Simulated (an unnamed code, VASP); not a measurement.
**One calculation of CdSe, two programs**

```
Cd Se
1.0
     0.00000    3.03005    3.03005
     3.03005    0.00000    3.03005
     3.03005    3.03005    0.00000
Cd Se
1 1
Direct
  0.00000 0.00000 0.00000
  0.25000 0.25000 0.25000
```

Change from the starting cell: hydrostatic strain -1.2%.

Alike in both runs: task single point; functional HSE06; k mesh 6 × 6 × 6; no spin polarisation.

|  | VASP | unnamed code |
| --- | --- | --- |
| version | VASP 6.6.1 | unnamed code |
| potentials or method | VASP PAW PBE potentials, release 64 (Cd, Se) | plane waves, PAW |
| plane-wave cutoff (eV) | 520 | 420 |
| occupations | gaussian, width 0.01 eV | fixed |
| valence electrons in the cell | 18 | 36 |

```csv
,VASP,unnamed code,unnamed code less VASP
gap on the k mesh at the Fermi level (eV),1.58,1.57,-0.004
pressure (GPa),2.5,2.3,-0.22
```

VASP's potentials hold 18 valence electrons a cell and the unnamed code's 36, so a difference there can come from the potentials and not from the codes. The unnamed code's warnings: stress exchange threshold loose, stress scf threshold loose.
